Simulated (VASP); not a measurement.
# Si2WC3 (P6mm) in VASP: relaxation of cell and atoms with PBE

Aim: the relaxation of cell and atoms of Si2WC3 with PBE.

All numbers are computed with VASP 6.6.1; they aren't measurements. Logs are shortened: lines on timing, memory, paths and dates and some standing lists are left out, and cuts for length are marked.

## 1. The cell of the first run

The structure is hexagonal, space group P6mm (No. 183). Conventional cell: a = 5.087 Å, b = 5.087 Å, c = 3.573 Å, α = 90.00°, β = 90.00°, γ = 120.00°. Within 3.0 Å of Si (site symmetry 3m) lie 6 C at 2.30 to 2.32 Å and 3 Si at 2.94 Å and 3 W at 2.95 Å. W (site symmetry 6mm) has 6 Si at 2.95 Å and 12 C at 2.97 to 3.26 Å and 2 W at 3.57 Å within 3.9 Å. C (site symmetry 2mm) has 4 Si at 2.30 to 2.32 Å and 4 C at 2.54 Å and 2 W at 2.97 Å within 3.0 Å.

The cell was generated, and may not be a known phase.

## 2. Relaxation of cell and atoms, PBE

The input, INCAR:

```
SYSTEM = Si2WC3
  PREC = Accurate
  ENCUT = 600
  EDIFF = 1E-7
  ISMEAR = 0
  SIGMA = 0.2
  LREAL = .False.
  LASPH = .True.
  NELM = 120
  ALGO = Normal
  ISIF = 3
  LWAVE = .False.
  LCHARG = .False.
  GGA = PE
  IBRION = 2
  NSW = 36
  EDIFFG = -0.08
  GGA_COMPAT = .False.
  NELMIN = 4
```

The input, KPOINTS:

```
regular mesh
0
Gamma
  4 4 5
  0 0 0
```

The input, POSCAR:

```
Si2WC3
1.0
    5.0867864600      0.0000000000      0.0000000000
   -2.5433932300      4.4052863000      0.0000000000
    0.0000000000      0.0000000000      3.5728039300
Si W C
2 1 3
Direct
    0.6666666700      0.3333333300      0.9631379800
    0.3333333300      0.6666666700      0.9631379800
    0.0000000000      0.0000000000      0.8888130200
    0.5000000000      0.5000000000      0.4595159900
    0.5000000000      0.0000000000      0.4595159900
    0.0000000000      0.5000000000      0.4595159900
```

Potentials or basis: VASP PAW PBE potentials, release 64 (Si, W_sv, C).

Launch:

```
> cat potpaw_PBE.64/Si/POTCAR potpaw_PBE.64/W_sv/POTCAR potpaw_PBE.64/C/POTCAR > POTCAR
> mpirun -np 1 vasp_std > vasp.out
```

OUTCAR:

```text
SYSTEM = Si2WC3
   PREC = Accurate
   ENCUT = 600
   EDIFF = 1E-7
   ISMEAR = 0
   LREAL = .False.
   LASPH = .True.
   NELM = 120
   ISIF = 3
   GGA = PE
   IBRION = 2
   NSW = 36
   EDIFFG = -0.08
   NELMIN = 4

 ion  position               nearest neighbor table
   1  0.667  0.333  0.963-   6 2.30   5 2.30   4 2.30   6 2.32   5 2.32   4 2.32   2 2.94   2 2.94
                             2 2.94   3 2.95   3 2.95   3 2.95
   2  0.333  0.667  0.963-   6 2.30   5 2.30   4 2.30   6 2.32   5 2.32   4 2.32   1 2.94   1 2.94
                             1 2.94   3 2.95   3 2.95   3 2.95
   3  0.000  0.000  0.889-   1 2.95   2 2.95   1 2.95   2 2.95   1 2.95   2 2.95
   4  0.500  0.500  0.460-   1 2.30   2 2.30   1 2.32   2 2.32
   5  0.500  0.000  0.460-   1 2.30   2 2.30   1 2.32   2 2.32
   6  0.000  0.500  0.460-   1 2.30   2 2.30   1 2.32   2 2.32

  LATTYP: Found a hexagonal cell.
 ALAT       =     5.0867864600
 C/A-ratio  =     0.7023695526

  Lattice vectors:

 A1 = (   5.0867864600,   0.0000000000,   0.0000000000)
 A2 = (  -2.5433932300,   4.4052863000,   0.0000000000)
 A3 = (   0.0000000000,   0.0000000000,   3.5728039300)

Analysis of symmetry for initial positions (statically):
=====================================================================
 Subroutine PRICEL returns:
 Original cell was already a primitive cell.

 Routine SETGRP: Setting up the symmetry group for a
 hexagonal supercell.

 Subroutine GETGRP returns: Found 12 space group operations
 (whereof 12 operations were pure point group operations)
 out of a pool of 24 trial point group operations.

The static configuration has the point symmetry C_6v.

Analysis of symmetry for dynamics (positions and initial velocities):
=====================================================================
 Subroutine PRICEL returns:
 Original cell was already a primitive cell.

 Routine SETGRP: Setting up the symmetry group for a
 hexagonal supercell.

 Subroutine GETGRP returns: Found 12 space group operations
 (whereof 12 operations were pure point group operations)
 out of a pool of 24 trial point group operations.

The dynamic configuration has the point symmetry C_6v.

 Subroutine INISYM returns: Found 12 space group operations
 (whereof 12 operations are pure point group operations),
 and found     1 'primitive' translations

----------------------------------------------------------------------------------------

                                     Primitive cell

  volume of cell :      80.0621

  direct lattice vectors                    reciprocal lattice vectors
     5.086786460  0.000000000  0.000000000     0.196587769  0.113500001  0.000000000
    -2.543393230  4.405286300  0.000000000     0.000000000  0.227000002  0.000000000
     0.000000000  0.000000000  3.572803930     0.000000000  0.000000000  0.279892213

  length of vectors
     5.086786460  5.086786462  3.572803930     0.227000002  0.227000002  0.279892213

  position of ions in fractional coordinates (direct lattice)
     0.666666670  0.333333330  0.963137980
     0.333333330  0.666666670  0.963137980
     0.000000000  0.000000000  0.888813020
     0.500000000  0.500000000  0.459515990
     0.500000000  0.000000000  0.459515990
     0.000000000  0.500000000  0.459515990

  ion indices of the primitive-cell ions
   primitive index   ion index
                 1           1
                 2           2
                 3           3
                 4           4
                 5           5
                 6           6

----------------------------------------------------------------------------------------

 KPOINTS: regular mesh

Automatic generation of k-mesh.
 Grid dimensions read from file:
 generate k-points for:    4    4    5

 Generating k-lattice:

  Cartesian coordinates                     Fractional coordinates (reciprocal lattice)
     0.049146942  0.028375000  0.000000000     0.250000000  0.000000000  0.000000000
     0.000000000  0.056750001  0.000000000     0.000000000  0.250000000  0.000000000
     0.000000000  0.000000000  0.055978443     0.000000000  0.000000000  0.200000000

  Length of vectors
     0.056750001  0.056750001  0.055978443

  Shift w.r.t. Gamma in fractional coordinates (k-lattice)
     0.000000000  0.000000000  0.000000000

 Subroutine IBZKPT returns following result:
 ===========================================

 Found     12 irreducible k-points:

 Following reciprocal coordinates:
            Coordinates               Weight
  0.000000  0.000000  0.000000      1.000000
  0.250000  0.000000  0.000000      6.000000
  0.500000  0.000000  0.000000      3.000000
  0.250000  0.250000  0.000000      6.000000
  0.000000  0.000000  0.200000      2.000000
  0.250000  0.000000  0.200000     12.000000
  0.500000  0.000000  0.200000      6.000000
  0.250000  0.250000  0.200000     12.000000
  0.000000  0.000000  0.400000      2.000000
  0.250000  0.000000  0.400000     12.000000
  0.500000  0.000000  0.400000      6.000000
  0.250000  0.250000  0.400000     12.000000
   k-points           NKPTS =     12   k-points in BZ     NKDIM =     12   number of bands    NBANDS=     21
   number of dos      NEDOS =    301   number of ions     NIONS =      6
   total plane-waves  NPLWV =  52920
   dimension x,y,z NGX =    42 NGY =   42 NGZ =   30
   dimension x,y,z NGXF=    84 NGYF=   84 NGZF=   60
   ions per type =               2   1   3
   NGX,Y,Z   is equivalent  to a cutoff of  13.73, 13.73, 13.96 a.u.
   NGXF,Y,Z  is equivalent  to a cutoff of  27.45, 27.45, 27.92 a.u.
 SYSTEM =  Si2WC3
   PREC   = accura    normal or accurate (medium, high low for compatibility)
   ISTART =      0    job   : 0-new  1-cont  2-samecut
   ICHARG =      2    charge: 1-file 2-atom 10-const
   ISPIN  =      1    spin polarized calculation?
   LNONCOLLINEAR =      F non collinear calculations
   LSORBIT =      F    spin-orbit coupling
   LASPH  =      T    aspherical Exc in radial PAW
   ENCUT  =  600.0 eV  44.10 Ry    6.64 a.u.  10.16 10.16  7.14*2*pi/ulx,y,z
   NELM   =    120;   NELMIN=  4; NELMDL= -5     # of ELM steps
   EDIFF  = 0.1E-06   stopping-criterion for ELM
   LREAL  =      F    real-space projection
   EDIFFG = -.8E-01   stopping-criterion for IOM
   NSW    =     36    number of steps for IOM
   IBRION =      2    ionic relax: 0-MD 1-quasi-New 2-CG
   NFREE  =      1    steps in history (QN), initial steepest desc. (CG)
   ISIF   =      3    stress and relaxation
   ISYM   =      2    0-nonsym 1-usesym 2-fastsym
   POTIM  = 0.5000    time-step for ionic-motion
   TEBEG  =    0.0;   TEEND  =   0.0 temperature during run
   PSTRESS=    0.0 pullay stress
   NELECT =      34.0000    total number of electrons
   NUPDOWN=      -1.0000    fix difference up-down
   EMIN   =  10.00;   EMAX   =-10.00  energy-range for DOS
   EFERMI =   0.00;   METHOD = LEGACY
   ISMEAR =     0;   SIGMA  =   0.20  broadening in eV -4-tet -1-fermi 0-gaus
   EFERMI_NEDOS =   21; number of points for ismear=-14 and -15
   IALGO  =     38    algorithm
   IMIX   =      4    mixing-type and parameters
     AMIX     =   0.40;   BMIX     =  1.00
     AMIX_MAG =   1.60;   BMIX_MAG =  1.00
  volume/ion in A,a.u.               =      13.34        90.05
  Fermi-wavevector in a.u.,A,eV,Ry     =   1.230530  2.325364 20.601996  1.514204
  Thomas-Fermi vector in A             =   2.365375
   LORBIT       =      0    0 simple, 1 ext, 2 COOP (PROOUT), +10 PAW based schemes
   GGA     = PE    functional components
   LHFCALC =     F    Hartree Fock is set to
   AEXX    =    0.0000 exact exchange contribution
   IVDW    =     0    specifies the selected vdW correction
   LEPSILON=     F    determine dielectric tensor
   LRPA    =     F    only Hartree local field effects (RPA)
 conjugate gradient relaxation of ions
 non-spin polarized calculation
 Gauss-broadening in eV      SIGMA  =   0.20
  energy-cutoff  :      600.00
  volume of cell :       80.06
 maximum number of plane-waves:      2685
 NGX is ok and might be reduce to    42

--------------------------------------- Ionic step        1  -------------------------------------------

 number of electron      34.0000001 magnetization

 Free energy of the ion-electron system (eV)
  ---------------------------------------------------
  ext. energy  EPLUGINS =         0.00000000
  ---------------------------------------------------
  free energy    TOTEN  =       -36.81499243 eV

  energy without entropy =      -36.73203267  energy(sigma->0) =      -36.77351255

------------------------ aborting loop because EDIFF is reached ----------------------------------------

  FORCE on cell =-STRESS in cart. coord.  units (eV):
  Direction    XX          YY          ZZ          XY          YZ          ZX
  --------------------------------------------------------------------------------------
  -------------------------------------------------------------------------------------
  Total      -12.8649852    -12.8649852    -16.9946721      0.0000000      0.0000000      0.0000000
  in kB     -257.4500873   -257.4500876   -340.0920988      0.0000000      0.0000000      0.0000000
  external PRESSURE =    -284.9974246 kB  Pullay stress =       0.0000000 kB
[... 101 lines left out ...]
  FREE ENERGIE OF THE ION-ELECTRON SYSTEM (eV)
  ---------------------------------------------------
  free  energy   TOTEN  =       -39.3445524350 eV

  energy  without entropy=      -39.3007926003  energy(sigma->0) =      -39.32267252

 E-fermi :   9.9720     XC(G=0): -12.3754

 val. band max:        9.9512393574   @ k =   0.2500   0.0000   0.0000
 cond. band min:      10.1031256275   @ k =   0.0000   0.0000   0.0000
 fundamental gap:      0.1518862701
 Fermi energy:         9.9719970058

 k-point     1 :       0.0000    0.0000    0.0000
  band No.  band energies     occupation
      1     -64.8530      2.00000
      2     -29.0879      2.00000
      3     -29.0879      2.00000
      4     -28.2734      2.00000
      5      -6.7803      2.00000
      6      -1.9475      2.00000
[... 262 lines left out ...]
      5      -3.2198      2.00000
      6      -2.1812      2.00000
[... 13 lines left out ...]
     20      10.9724      0.00000
     21      12.6842      0.00000

[... ionic steps 4 to 30 ...]

--------------------------------------- Ionic step       31  -------------------------------------------

 number of electron      34.0000000 magnetization

------------------------ aborting loop because EDIFF is reached ----------------------------------------

  FORCE on cell =-STRESS in cart. coord.  units (eV):
  Direction    XX          YY          ZZ          XY          YZ          ZX
  --------------------------------------------------------------------------------------
  -------------------------------------------------------------------------------------
  Total       -0.0773126     -0.0773126     -0.4214895      0.0000000      0.0000000     -0.0000000
  in kB       -2.1004014     -2.1004014    -11.4508703      0.0000000      0.0000000     -0.0000000
  external PRESSURE =      -5.2172243 kB  Pullay stress =       0.0000000 kB
[... 65 lines left out ...]
  energy  without entropy=      -42.7491014608  energy(sigma->0) =      -42.79234880

--------------------------------------- Ionic step       33  -------------------------------------------

 number of electron      34.0000001 magnetization

 Free energy of the ion-electron system (eV)
  ---------------------------------------------------
  ext. energy  EPLUGINS =         0.00000000
  ---------------------------------------------------
  free energy    TOTEN  =       -42.83586269 eV

  energy without entropy =      -42.74944081  energy(sigma->0) =      -42.79265175

 E-fermi :  11.1822     XC(G=0): -12.6847

 val. band max:       11.1396066304   @ k =   0.2500   0.2500   0.2000
 cond. band min:      11.2349856572   @ k =   0.2500   0.2500   0.4000
 fundamental gap:      0.0953790268
 Fermi energy:        11.1821956168

 k-point     1 :       0.0000    0.0000    0.0000
  band No.  band energies     occupation
      1     -63.7300      2.00000
      2     -28.0360      2.00000
      3     -28.0360      2.00000
      4     -27.2872      2.00000
      5      -6.5380      2.00000
      6      -1.0500      2.00000
[... 310 lines left out ...]
  FREE ENERGIE OF THE ION-ELECTRON SYSTEM (eV)
  ---------------------------------------------------
  free  energy   TOTEN  =       -42.8358626856 eV

  energy  without entropy=      -42.7494408059  energy(sigma->0) =      -42.79265175

 reached required accuracy - stopping structural energy minimisation
```

It took 15 min on 1 thread of Intel Xeon (Emerald Rapids), shared host; peak memory 0.25 GiB.

What came out:

| Quantity | Value |
| --- | --- |
| Free energy | -42.8359 eV |
| Relaxed volume | 9.81 Å³/atom |
| Relaxed cell | a = 4.903 Å, b = 4.903 Å, c = 2.826 Å, α = 90.00°, β = 90.00°, γ = 120.00° |
| Space group after relaxing (to 0.1 Å) | P6/mmm (No. 191) |
| Energy gained by relaxing | 1003.5 meV/atom |
| Ionic steps | 33 |
| Pressure after relaxing | 0.2 GPa |
| Largest force after relaxing | 0.055 eV/Å |
| Band gap on the k mesh | zero (bands 17 and 18 overlap by 2.01 eV) |

Forces on the atoms (eV/Å):
```
Si   0.000  0.000  0.049
Si   0.000  0.000  0.049
W    0.000  0.000 -0.055
C    0.000  0.000 -0.014
C    0.000  0.000 -0.014
C    0.000  0.000 -0.014
```

The path:
| step | energy change (eV) | largest force (eV/Å) | pressure (GPa) | volume (Å³) |
| --- | --- | --- | --- | --- |
| 1 | 0.0000 | 0.8377 | -28.50 | 80.06 |
| 2 | -2.3684 | 1.5490 | 17.81 | 55.56 |
| 3 | -2.5296 | 1.3763 | 2.29 | 59.32 |
| 4 | -3.2874 | 0.9398 | 6.73 | 57.50 |
| 5 | -1.4764 | 1.6946 | 79.60 | 50.29 |
| 6 | -3.8701 | 0.8507 | 20.09 | 55.47 |
| 7 | -4.2414 | 1.1851 | 11.33 | 58.17 |
| 8 | -4.5167 | 1.3324 | -2.56 | 63.52 |
| 9 | -4.5278 | 1.3440 | 0.14 | 62.32 |
| 10 | -4.5309 | 1.3402 | -0.67 | 62.66 |
| 11 | -4.5968 | 1.4111 | -1.53 | 62.90 |
| 12 | -4.7942 | 1.5255 | -3.99 | 63.61 |
| 13 | -5.1685 | 1.5057 | -8.68 | 65.04 |
| 14 | -5.0487 | 0.9074 | -12.99 | 67.97 |
| 15 | -5.3213 | 0.5900 | -11.36 | 66.23 |
| 16 | -5.3744 | 0.5792 | -10.13 | 65.74 |
| 17 | -5.4622 | 0.7893 | -5.99 | 64.26 |
| 18 | -5.4664 | 0.8583 | -4.73 | 63.86 |
| 19 | -5.5091 | 0.8553 | -4.09 | 63.44 |
| 20 | -5.6266 | 0.8187 | -1.92 | 62.21 |
| 21 | -5.7670 | 0.4595 | 4.06 | 59.77 |
| 22 | -5.7711 | 0.3722 | 5.87 | 59.19 |
| 23 | -5.8306 | 0.4322 | 2.87 | 59.58 |
| 24 | -5.8632 | 0.5453 | -0.58 | 60.06 |
| 25 | -5.8657 | 0.5920 | -1.79 | 60.25 |
| 26 | -5.9323 | 0.6531 | -3.55 | 60.14 |
| 27 | -5.9346 | 0.6643 | -3.73 | 60.12 |
| 28 | -5.9953 | 0.4401 | -0.82 | 59.11 |
| 29 | -6.0097 | 0.3295 | 1.72 | 58.36 |
| 30 | -6.0177 | 0.2199 | 0.28 | 58.75 |
| 31 | -6.0189 | 0.1588 | -0.52 | 58.97 |
| 32 | -6.0206 | 0.0930 | -0.07 | 58.89 |
| 33 | -6.0209 | 0.0551 | 0.20 | 58.84 |

Final structure:
```
CELL_PARAMETERS angstrom
4.90297 0.00000 0.00000
-2.45149 4.24610 0.00000
0.00000 0.00000 2.82633
ATOMIC_POSITIONS crystal
Si 0.66667 0.33333 0.03125
Si 0.33333 0.66667 0.03125
W 0.00000 0.00000 0.53443
C 0.50000 0.50000 0.53224
C 0.50000 0.00000 0.53224
C 0.00000 0.50000 0.53224
```

Levels at points of the mesh, in eV from the Fermi level:
| k point | band 14 | band 15 | band 16 | band 17 | band 18 | band 19 | band 20 | band 21 |
| --- | --- | --- | --- | --- | --- | --- | --- | --- |
| (0.00, 0.00, 0.00) | -0.46 | 0.30 | 0.30 | 0.38 | 1.05 | 1.05 | 1.19 | 1.27 |
| (0.50, 0.00, 0.00) | -3.16 | -2.02 | -0.93 | -0.08 | 0.45 | 2.01 | 2.22 | 2.75 |

Caveat: the volume moved by over 15 % at a fixed basis, so the end points are rough; spin-orbit coupling is left out, which moves the levels of the heavy elements; the relaxation stopped at a loose force limit of 0.08 eV/Å, so its end isn't a converged minimum.

The gap in the log of VASP goes by the Fermi energy; the results here count the filled bands.